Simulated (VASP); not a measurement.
Runs of VASP 6.6.1 on MgSe. The structure is that of space group F-43m (No. 216), or close to it. The cells are those of the table. 

| level | cell | k mesh | screening parameter | gap on the mesh (eV) | pressure (GPa) |
| --- | --- | --- | --- | --- | --- |
| HSE06 | a = 4.227 Å, angles 60.0°, 2 atoms | 6 × 6 × 6 | 0.2079 1/Å | 3.53 | (b) |
| PBE0 | a = 4.254 Å, angles 60.0°, 2 atoms | 4 × 4 × 4 | - | 4.16 | (c) |
| PBE0 | a = 4.171 Å, angles 60.0°, 2 atoms | 4 × 4 × 4 | - | 4.44 | (a) |
| PBE0 | a = 4.113 Å, angles 60.0°, 2 atoms | 4 × 4 × 4 | - | 4.65 | 3.7 |
| PBE0 | a = 4.281 Å, angles 60.0°, 2 atoms | 4 × 4 × 4 | - | 4.07 | -2.4 |

Alike in all rows: task single point; potentials or basis VASP PAW PBE potentials, release 64 (Se, Mg); no spin polarisation; cutoff (eV) 520; smearing fermi-dirac 0.05 eV.

Estimate the missing entries.

(a) 1.2; (b) -0.8; (c) -1.7.

Caveats: some runs use coarse meshes; the PAW data sets were made with another functional, which shifts forces and pressure a little.

A k mesh can miss the band edges, and the runs leave out spin-orbit coupling on Se.

Wall-clock times with 2 atoms in the input: PBE0 single point (4 runs), 47 to 57 s each on one MPI rank of Intel Xeon 6975P-C (Granite Rapids); HSE06 single point, 18 min on one MPI rank of virtual AMD Turin. Launch command: `mpirun -np 1 vasp_std > vasp.out`. This isn't a like-for-like benchmark. The hosts were shared with other jobs.
